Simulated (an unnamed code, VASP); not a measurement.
# TiAl: VASP beside the unnamed code

```
Ti Al
1.0
     3.09808    0.00000    0.00000
    -1.54904    2.68302    0.00000
     0.00000    0.00000    4.63387
Ti Al
1 1
Direct
  0.00000 0.00000 0.00000
  0.33333 0.66667 0.50000
```

Change from the starting cell: strain +0.080 along x and y, +0.000 along z, atoms carried along.

Alike in both runs: task single point; functional r2SCAN; k mesh 24 × 24 × 14; occupations gaussian, width 0.15 eV; no spin polarisation.

|  | VASP | unnamed code |
| --- | --- | --- |
| version | VASP 6.6.1 | unnamed code |
| potentials or method | VASP PAW PBE potentials, release 64 (Ti_sv, Al) | scalar-relativistic, plane waves, PAW |
| plane-wave cutoff (eV) | 520 | 500 |
| valence electrons in the cell | 15 | 15 |

```csv
,VASP,unnamed code,unnamed code less VASP
gap on the k mesh at the Fermi level (eV),none,none,-
pressure (GPa),-12.2,-12.3,-0.05
"traceless stress, the component that is largest in VASP (GPa)",3.37,3.40,+0.033
```

VASP's potentials were made for PBE, not for r2SCAN. A gap of «none» marks a metal or a gap that the smearing closes. With one functional, cell and mesh, what is left measures potentials, basis and numerics.

How long it took:

- unnamed code: 20 s of wall time on 2 threads of an Intel Xeon Platinum 8259CL (Skylake/Cascade Lake), started by `dft run input.yaml --threads 2 --pin off --max-ram 5120MiB --backend cpu --events-out ev --progress --plain --runs-dir out`.

Each run was timed once on a host shared with other jobs, which can slow it. A run may also have computed things that aren't shown. The unnamed code was a development build. These times show the scale of the cost.
